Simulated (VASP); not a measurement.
# In2SbN (P-4m2) in VASP: a series of runs

Runs on In2SbN. Level: PBE. Tasks: relaxation of cell and atoms, single point.

All numbers are computed with VASP 6.6.1; they aren't measurements. Logs are shortened: lines on timing, memory, paths and dates and some standing lists are left out, and cuts for length are marked.

## (1) The cell of the first run

Symmetry: P-4m2, No. 115, tetragonal system. The conventional cell has a = 4.354 Å, b = 4.354 Å, c = 6.134 Å, α = 90.00°, β = 90.00°, γ = 90.00°. In (site symmetry 2mm) has 2 Sb at 2.61 Å and 2 N at 2.72 Å within 3.4 Å. Within 3.4 Å of Sb (site symmetry -4m2) lie 4 In at 2.61 Å. Within 3.6 Å of N (site symmetry -4m2) lie 4 In at 2.72 Å.

The cell was generated, and may not be a known phase.

## (2) Relaxation of cell and atoms, PBE

INCAR

```
SYSTEM = In2SbN
PREC = Accurate
ENCUT = 600
EDIFF = 1E-7
ISMEAR = 0
SIGMA = 0.1
LREAL = .False.
LASPH = .True.
NELM = 80
ALGO = Normal
ISIF = 3
LWAVE = .False.
LCHARG = .False.
GGA = PE
IBRION = 2
NSW = 90
EDIFFG = -0.04
```

KPOINTS

```
Automatic mesh
0
Gamma
  4 4 4
  0 0 0
```

POSCAR

```
In2SbN
1.0
    4.3539818000      0.0000000000      0.0000000000
    0.0000000000      4.3539818000      0.0000000000
    0.0000000000      0.0000000000      6.1344085200
In Sb N
2 1 1
Direct
    0.0000000000      0.5000000000      0.2333653700
    0.5000000000      0.0000000000      0.7666346300
    0.0000000000      0.0000000000      0.0000000000
    0.5000000000      0.5000000000      0.5000000000
```

Potentials or basis: VASP PAW PBE potentials, release 64 (In_d, Sb, N).

Run with:

```bash
cat potpaw_PBE.64/In_d/POTCAR potpaw_PBE.64/Sb/POTCAR potpaw_PBE.64/N/POTCAR > POTCAR
mpirun -np 1 vasp_std > vasp.out
```

OUTCAR:

```text
SYSTEM = In2SbN
   PREC = Accurate
   ENCUT = 600
   EDIFF = 1E-7
   ISMEAR = 0
   LREAL = .False.
   LASPH = .True.
   NELM = 80
   ISIF = 3
   GGA = PE
   IBRION = 2
   NSW = 90
   EDIFFG = -0.04

 ion  position               nearest neighbor table
   1  0.000  0.500  0.233-   3 2.61   3 2.61   4 2.72   4 2.72
   2  0.500  0.000  0.767-   3 2.61   3 2.61   4 2.72   4 2.72
   3  0.000  0.000  0.000-   1 2.61   2 2.61   1 2.61   2 2.61
   4  0.500  0.500  0.500-   1 2.72   2 2.72   2 2.72   1 2.72

  LATTYP: Found a simple tetragonal cell.
 ALAT       =     4.3539818000
 C/A-ratio  =     1.4089191921

  Lattice vectors:

 A1 = (   4.3539818000,   0.0000000000,   0.0000000000)
 A2 = (   0.0000000000,   4.3539818000,   0.0000000000)
 A3 = (   0.0000000000,   0.0000000000,   6.1344085200)

Analysis of symmetry for initial positions (statically):
=====================================================================
 Subroutine PRICEL returns:
 Original cell was already a primitive cell.

 Routine SETGRP: Setting up the symmetry group for a
 simple tetragonal supercell.

 Subroutine GETGRP returns: Found  8 space group operations
 (whereof  8 operations were pure point group operations)
 out of a pool of 16 trial point group operations.

The static configuration has the point symmetry D_2d.

Analysis of symmetry for dynamics (positions and initial velocities):
=====================================================================
 Subroutine PRICEL returns:
 Original cell was already a primitive cell.

 Routine SETGRP: Setting up the symmetry group for a
 simple tetragonal supercell.

 Subroutine GETGRP returns: Found  8 space group operations
 (whereof  8 operations were pure point group operations)
 out of a pool of 16 trial point group operations.

The dynamic configuration has the point symmetry D_2d.

 Subroutine INISYM returns: Found  8 space group operations
 (whereof  8 operations are pure point group operations),
 and found     1 'primitive' translations

----------------------------------------------------------------------------------------

                                     Primitive cell

  volume of cell :     116.2909

  direct lattice vectors                    reciprocal lattice vectors
     4.353981800  0.000000000  0.000000000     0.229674823  0.000000000  0.000000000
     0.000000000  4.353981800  0.000000000     0.000000000  0.229674823  0.000000000
     0.000000000  0.000000000  6.134408520     0.000000000  0.000000000  0.163014901

  length of vectors
     4.353981800  4.353981800  6.134408520     0.229674823  0.229674823  0.163014901

  position of ions in fractional coordinates (direct lattice)
     0.000000000  0.500000000  0.233365370
     0.500000000  0.000000000  0.766634630
     0.000000000  0.000000000  0.000000000
     0.500000000  0.500000000  0.500000000

  ion indices of the primitive-cell ions
   primitive index   ion index
                 1           1
                 2           2
                 3           3
                 4           4

----------------------------------------------------------------------------------------

 KPOINTS: Automatic mesh

Automatic generation of k-mesh.
 Grid dimensions read from file:
 generate k-points for:    4    4    4

 Generating k-lattice:

  Cartesian coordinates                     Fractional coordinates (reciprocal lattice)
     0.057418706  0.000000000  0.000000000     0.250000000  0.000000000  0.000000000
     0.000000000  0.057418706  0.000000000     0.000000000  0.250000000  0.000000000
     0.000000000  0.000000000  0.040753725     0.000000000  0.000000000  0.250000000

  Length of vectors
     0.057418706  0.057418706  0.040753725

  Shift w.r.t. Gamma in fractional coordinates (k-lattice)
     0.000000000  0.000000000  0.000000000

 Subroutine IBZKPT returns following result:
 ===========================================

 Found     18 irreducible k-points:

 Following reciprocal coordinates:
            Coordinates               Weight
  0.000000  0.000000  0.000000      1.000000
[... 38 lines left out ...]
   LEPSILON=     F    determine dielectric tensor
   LRPA    =     F    only Hartree local field effects (RPA)
 conjugate gradient relaxation of ions
 non-spin polarized calculation
 Gauss-broadening in eV      SIGMA  =   0.10
  energy-cutoff  :      600.00
  volume of cell :      116.29
 maximum number of plane-waves:      3928
 NGX is ok and might be reduce to    36

--------------------------------------- Ionic step        1  -------------------------------------------

 number of electron      35.9999991 magnetization

 Free energy of the ion-electron system (eV)
  ---------------------------------------------------
  ext. energy  EPLUGINS =         0.00000000
  ---------------------------------------------------
  free energy    TOTEN  =       -13.77448972 eV

  energy without entropy =      -13.76933210  energy(sigma->0) =      -13.77191091

------------------------ aborting loop because EDIFF is reached ----------------------------------------

  FORCE on cell =-STRESS in cart. coord.  units (eV):
  Direction    XX          YY          ZZ          XY          YZ          ZX
  --------------------------------------------------------------------------------------
  -------------------------------------------------------------------------------------
  Total        1.4955006      1.4955006     -1.2471654      0.0000000      0.0000000      0.0000000
  in kB       20.6039866     20.6039866    -17.1825941      0.0000000      0.0000000      0.0000000
  external PRESSURE =       8.0084597 kB  Pullay stress =       0.0000000 kB
[... 63 lines left out ...]
--------------------------------------- Ionic step        3  -------------------------------------------

 number of electron      36.0000007 magnetization

 E-fermi :   3.5972     XC(G=0):  -8.5143

 val. band max:        3.5380444561   @ k =   0.2500   0.0000   0.0000
 cond. band min:       3.6339928570   @ k =   0.0000   0.0000   0.0000
 fundamental gap:      0.0959484009
 Fermi energy:         3.5972269541

 k-point     1 :       0.0000    0.0000    0.0000
  band No.  band energies     occupation
      1     -10.7895      2.00000
      2     -10.6502      2.00000
      3     -10.6502      2.00000
      4     -10.6256      2.00000
      5     -10.5755      2.00000
      6     -10.5228      2.00000
[... 470 lines left out ...]
  FREE ENERGIE OF THE ION-ELECTRON SYSTEM (eV)
  ---------------------------------------------------
  free  energy   TOTEN  =       -15.5370335402 eV

  energy  without entropy=      -15.5295588075  energy(sigma->0) =      -15.53329617

 E-fermi :   7.9205     XC(G=0): -10.1575

 val. band max:        7.8860394910   @ k =   0.5000   0.2500   0.5000
 cond. band min:       7.9500039901   @ k =   0.5000   0.5000   0.2500
 fundamental gap:      0.0639644991
 Fermi energy:         7.9204761475

 k-point     1 :       0.0000    0.0000    0.0000
  band No.  band energies     occupation
      1      -9.0855      2.00000
      2      -7.4321      2.00000
      3      -7.3605      2.00000
      4      -7.3605      2.00000
      5      -7.2970      2.00000
      6      -7.1587      2.00000
[... 439 lines left out ...]
     21       9.9666      0.00000
     22      10.1148      0.00000

[... ionic steps 4 to 19 ...]

--------------------------------------- Ionic step       20  -------------------------------------------

 number of electron      36.0000013 magnetization

------------------------ aborting loop because EDIFF is reached ----------------------------------------
[... 71 lines left out ...]
--------------------------------------- Ionic step       22  -------------------------------------------

 number of electron      35.9999999 magnetization

 Free energy of the ion-electron system (eV)
  ---------------------------------------------------
  ext. energy  EPLUGINS =         0.00000000
  ---------------------------------------------------
  free energy    TOTEN  =       -16.66299615 eV

  energy without entropy =      -16.65331414  energy(sigma->0) =      -16.65815515

 E-fermi :   6.6757     XC(G=0):  -9.6257

 val. band max:        6.6621366016   @ k =   0.2500   0.2500   0.0000
 cond. band min:       6.7605022711   @ k =   0.2500   0.2500   0.2500
 fundamental gap:      0.0983656695
 Fermi energy:         6.6757099977

 k-point     1 :       0.0000    0.0000    0.0000
  band No.  band energies     occupation
      1      -9.4713      2.00000
      2      -8.4693      2.00000
      3      -8.4100      2.00000
      4      -8.4100      2.00000
      5      -8.3512      2.00000
      6      -8.2856      2.00000
[... 470 lines left out ...]
  FREE ENERGIE OF THE ION-ELECTRON SYSTEM (eV)
  ---------------------------------------------------
  free  energy   TOTEN  =       -16.6629961511 eV

  energy  without entropy=      -16.6533141405  energy(sigma->0) =      -16.65815515

 reached required accuracy - stopping structural energy minimisation
```

Wall time 15 min (1 thread of Intel Xeon Platinum 8259CL at 2.50GHz (Skylake/Cascade Lake), shared host); peak memory 0.3 GiB.

What came out:

* Free energy: -16.6630 eV
* Relaxed volume: 24.35 Å³/atom
* Relaxed cell: a = 3.684 Å, b = 3.684 Å, c = 7.177 Å, α = 90.00°, β = 90.00°, γ = 90.00°
* Space group after relaxing (to 0.1 Å): P-4m2 (No. 115)
* Energy gained by relaxing: 722.1 meV/atom
* Ionic steps: 22
* Pressure after relaxing: 0.0 GPa
* Largest force after relaxing: 0.011 eV/Å
* Band gap on the k mesh: zero (bands 18 and 19 overlap by 1.71 eV)

Forces on the atoms (eV/Å):
```
In   0.000  0.000 -0.011
In   0.000  0.000  0.011
Sb   0.000  0.000  0.000
N    0.000  0.000  0.000
```

The path:
```
step  energy change (eV)  largest force (eV/Å)  pressure (GPa)  volume (Å³)
   1              0.0000                4.2558            0.80       116.29
   2             -1.3073                2.2493           -4.13       118.71
   3             -1.7625                0.1376           -7.40       121.98
   4             -2.3775                0.5659            1.06        96.80
   5             -2.4028                0.4364           -1.07       100.28
   6             -2.4577                0.1898           -0.34        99.39
   7             -2.4891                0.1931            0.72        98.18
   8             -2.5347                0.4072           -0.13        99.86
   9             -2.6094                0.9002           -2.58       104.39
  10             -2.6104                0.8056           -2.10       103.51
  11             -2.6243                0.8394           -2.19       103.57
  12             -2.6614                0.9164           -2.43       103.65
  13             -2.7001                0.9087           -2.92       103.51
  14             -2.7504                0.8182           -2.18       101.81
  15             -2.8520                0.4857            0.56        96.78
  16             -2.5660                1.1971            9.39        86.99
  17             -2.8611                0.3073            1.40        95.47
  18             -2.8614                0.2557            1.64        95.12
  19             -2.8777                0.0026            1.44        95.32
  20             -2.8796                0.1354            1.36        95.43
  21             -2.8878                0.0474            0.38        96.81
  22             -2.8885                0.0107           -0.02        97.41
```

Final structure:
```
In Sb N
1.0
     3.68403    0.00000    0.00000
     0.00000    3.68403    0.00000
     0.00000    0.00000    7.17696
In Sb N
2 1 1
Direct
  0.00000 0.50000 0.32832
  0.50000 0.00000 0.67168
  0.00000 0.00000 0.00000
  0.50000 0.50000 0.50000
```

Levels at points of the mesh, in eV from the Fermi level:
```
           k point  band 15  band 16  band 17  band 18  band 19  band 20  band 21  band 22
(0.00, 0.00, 0.00)    -3.09    -3.09    -2.21     0.80     0.80     2.51     3.29     4.91
(0.50, 0.00, 0.00)    -4.22    -4.15    -2.66     0.44     1.14     1.49     1.86     3.76
(0.50, 0.50, 0.00)    -3.96    -3.40    -3.40    -2.41    -0.91     0.64     0.64     1.32
(0.00, 0.00, 0.50)    -3.05    -3.05    -0.56     0.60     0.60     0.97     4.13     4.39
(0.50, 0.00, 0.50)    -3.05    -2.75    -2.66    -1.24    -0.28     1.52     3.06     3.79
(0.50, 0.50, 0.50)    -4.01    -3.59    -3.59    -3.29     1.22     1.22     2.03     2.22
```

Caveat: the k points lie up to 0.43 Å⁻¹ apart in the final cell, too coarse for converged energies and pressures of a metal; the volume moved by over 15 % at a fixed basis, so the end points are rough; spin-orbit coupling is left out, which moves the levels of the heavy elements.

## (3) Relaxation of cell and atoms, PBE

This run uses another cell than the first one, of 24.31 Å³/atom.

INCAR

```
SYSTEM = In2SbN
ALGO = Normal ; EDIFF = 1E-7
EDIFFG = -0.04 ; ENCUT = 600
GGA = PE ; IBRION = 2
ISIF = 3 ; ISMEAR = 0
LASPH = .True. ; LCHARG = .False.
LREAL = .False. ; LWAVE = .False.
NELM = 100 ; NSW = 90
PREC = Accurate ; SIGMA = 0.1
```

KPOINTS

```
k-points
0
Gamma
  6 6 4
  0 0 0
```

POSCAR

```
In2SbN
1.0
    3.6816872145      0.0000000000      0.0000000000
    0.0000000000      3.6816872145      0.0000000000
    0.0000000000      0.0000000000      7.1733603230
In Sb N
2 1 1
Direct
    0.0000000000      0.5000000000      0.3281959590
    0.5000000000      0.0000000000      0.6718040410
    0.0000000000      0.0000000000      0.0000000000
    0.5000000000      0.5000000000      0.5000000000
```

Potentials or basis: VASP PAW PBE potentials, release 64 (In_d, Sb, N).

Run with:

```bash
cat potpaw_PBE.64/In_d/POTCAR potpaw_PBE.64/Sb/POTCAR potpaw_PBE.64/N/POTCAR > POTCAR
mpirun -np 1 vasp_std > vasp.out
```

Run time: 12 min. Hardware: 1 thread of Intel Xeon Platinum 8259CL at 2.50GHz (Skylake/Cascade Lake), shared host; peak memory 0.29 GiB.

The run converged. Its results:

```yaml
Free_energy: -16.5131 eV
Relaxed_volume: 24.72 Å³/atom
Relaxed_cell: a = 3.858 Å, b = 3.858 Å, c = 6.643 Å, α = 90.00°, β = 90.00°, γ = 90.00°
Space_group_after_relaxing_to_0.1_Å: P-4m2 (No. 115)
Energy_gained_by_relaxing: 33.5 meV/atom
Ionic_steps: 12
Pressure_after_relaxing: 0.0 GPa
Largest_force_after_relaxing: 0.019 eV/Å
Band_gap_on_the_k_mesh: zero (bands 18 and 19 overlap by 1.39 eV)
```

Forces on the atoms (eV/Å):
```
In   0.000  0.000  0.019
In   0.000  0.000 -0.019
Sb   0.000  0.000  0.000
N    0.000  0.000  0.000
```

Stress tensor (GPa, compression positive):
```
 0.12  0.00  0.00
 0.00  0.12  0.00
 0.00  0.00 -0.16
```

The path:
| step | energy change (eV) | largest force (eV/Å) | pressure (GPa) | volume (Å³) |
| --- | --- | --- | --- | --- |
| 1 | 0.0000 | 0.1852 | 0.81 | 97.23 |
| 2 | -0.0364 | 0.1252 | -0.28 | 98.96 |
| 3 | -0.0710 | 0.1517 | -2.29 | 102.73 |
| 4 | -0.0832 | 0.2010 | -2.22 | 102.64 |
| 5 | -0.0975 | 0.3079 | -2.05 | 102.44 |
| 6 | -0.0928 | 0.4476 | -1.62 | 101.92 |
| 7 | -0.1003 | 0.3881 | -1.89 | 102.25 |
| 8 | -0.1157 | 0.3301 | -1.26 | 101.07 |
| 9 | -0.1301 | 0.2005 | 0.16 | 98.62 |
| 10 | -0.1302 | 0.1898 | 0.28 | 98.43 |
| 11 | -0.1317 | 0.1466 | 0.21 | 98.54 |
| 12 | -0.1340 | 0.0193 | 0.03 | 98.89 |

Final structure:
```
In Sb N
1.0
     3.85817    0.00000    0.00000
     0.00000    3.85817    0.00000
     0.00000    0.00000    6.64347
In Sb N
2 1 1
Direct
  0.00000 0.50000 0.32747
  0.50000 0.00000 0.67253
  0.00000 0.00000 0.00000
  0.50000 0.50000 0.50000
```

Levels at points of the mesh, in eV from the Fermi level:
```csv
k point,band 16,band 17,band 18,band 19,band 20,band 21
"(0.00, 0.00, 0.00)",-2.72,-1.48,0.48,0.48,2.82,2.95
"(0.50, 0.00, 0.00)",-3.56,-2.70,0.83,0.86,1.51,2.26
"(0.50, 0.50, 0.00)",-3.10,-3.10,-2.34,-0.55,1.14,1.14
"(0.00, 0.00, 0.50)",-3.07,-0.11,0.20,0.20,1.58,3.78
"(0.50, 0.00, 0.50)",-2.33,-2.25,-0.91,0.80,0.92,3.32
"(0.50, 0.50, 0.50)",-3.42,-3.42,-3.40,1.85,1.85,2.61
```

Caveat: spin-orbit coupling is left out, which moves the levels of the heavy elements.

## (4) Single point, PBE

This run uses another cell than the first one, of 24.79 Å³/atom.

INCAR

```
  ALGO = Normal
  EDIFF = 1E-6
  ENCUT = 520
  GGA = PE
  ISIF = 2
  ISMEAR = 0
  LASPH = True
  LCHARG = False
  LREAL = False
  LWAVE = False
  NBANDS = 26
  NELM = 80
  PREC = Accurate
  SIGMA = 0.1
```

KPOINTS

```
k-points
0
Gamma
  12 12 8
```

POSCAR

```
In2SbN
1.0
    3.8689538428      0.0000000000      0.0000000000
    0.0000000000      3.8689538428      0.0000000000
    0.0000000000      0.0000000000      6.6252543776
In Sb N
2 1 1
Direct
    0.0000000000      0.5000000000      0.3289138268
    0.5000000000      0.0000000000      0.6710861732
    0.0000000000      0.0000000000      0.0000000000
    0.5000000000      0.5000000000      0.5000000000
```

Run with:

```bash
cat potpaw_PBE.64/In_d/POTCAR potpaw_PBE.64/Sb/POTCAR potpaw_PBE.64/N/POTCAR > POTCAR
mpirun -np 1 vasp_std > vasp.out
```

Wall time 6.2 min (1 thread of Intel Xeon Platinum 8259CL at 2.50GHz (Skylake/Cascade Lake), shared host); peak memory 0.46 GiB.

It converged, with:

```
Free energy            : -16.4215 eV
Pressure               : 0.0 GPa
Largest force          : 0.015 eV/Å
Band gap on the k mesh : zero (bands 18 and 19 overlap by 1.39 eV)
```

Forces on the atoms (eV/Å):
```
In   0.000  0.000 -0.015
In   0.000  0.000  0.015
Sb   0.000  0.000  0.000
N    0.000  0.000  0.000
```

Levels at points of the mesh, in eV from the Fermi level:
| k point | band 15 | band 16 | band 17 | band 18 | band 19 | band 20 | band 21 | band 22 |
| --- | --- | --- | --- | --- | --- | --- | --- | --- |
| (0.00, 0.00, 0.00) | -3.22 | -2.77 | -1.49 | 0.43 | 0.43 | 2.77 | 2.86 | 4.80 |
| (0.50, 0.00, 0.00) | -3.89 | -3.56 | -2.77 | 0.78 | 0.80 | 1.45 | 2.24 | 4.47 |
| (0.50, 0.50, 0.00) | -3.51 | -3.11 | -3.11 | -2.35 | -0.61 | 1.11 | 1.11 | 1.58 |
| (0.00, 0.00, 0.50) | -3.14 | -3.14 | -0.14 | 0.16 | 0.16 | 1.54 | 3.73 | 4.00 |
| (0.50, 0.00, 0.50) | -2.77 | -2.34 | -2.27 | -0.94 | 0.80 | 0.87 | 3.26 | 3.92 |
| (0.50, 0.50, 0.50) | -3.60 | -3.44 | -3.44 | -3.43 | 1.82 | 1.82 | 2.60 | 2.72 |

Caveat: spin-orbit coupling is left out, which moves the levels of the heavy elements.

## (5) Summary

| task | cell | k mesh | cutoff (eV) | gap on the mesh (eV) | pressure (GPa) | relaxed volume (Å³/atom) | largest force (eV/Å) |
| --- | --- | --- | --- | --- | --- | --- | --- |
| relaxation of cell and atoms | relaxed from a = 4.354, b = 4.354, c = 6.134 Å, 4 atoms, atomic positions A | 4 × 4 × 4 | 600 | none | 0.0 | 24.35 | 0.01 |
| relaxation of cell and atoms | relaxed from a = 3.682, b = 3.682, c = 7.173 Å, 4 atoms, atomic positions B | 6 × 6 × 4 | 600 | none | 0.0 | 24.72 | 0.02 |
| single point | a = 3.869, b = 3.869, c = 6.625 Å, 4 atoms, atomic positions C | 12 × 12 × 8 | 520 | none | 0.0 | - | 0.02 |

Alike in all rows: level PBE; potentials or basis VASP PAW PBE potentials, release 64 (In_d, Sb, N); no spin polarisation; smearing gaussian 0.1 eV.

Caveats: some runs use coarse meshes; spin-orbit coupling is left out, which moves the levels of the heavy elements; the volume moved by over 15 % at a fixed basis, so the end points are rough (at least some runs).

Absolute energies hang on the potentials; compare differences alone.

The gap in the log of VASP goes by the Fermi energy; the results here count the filled bands.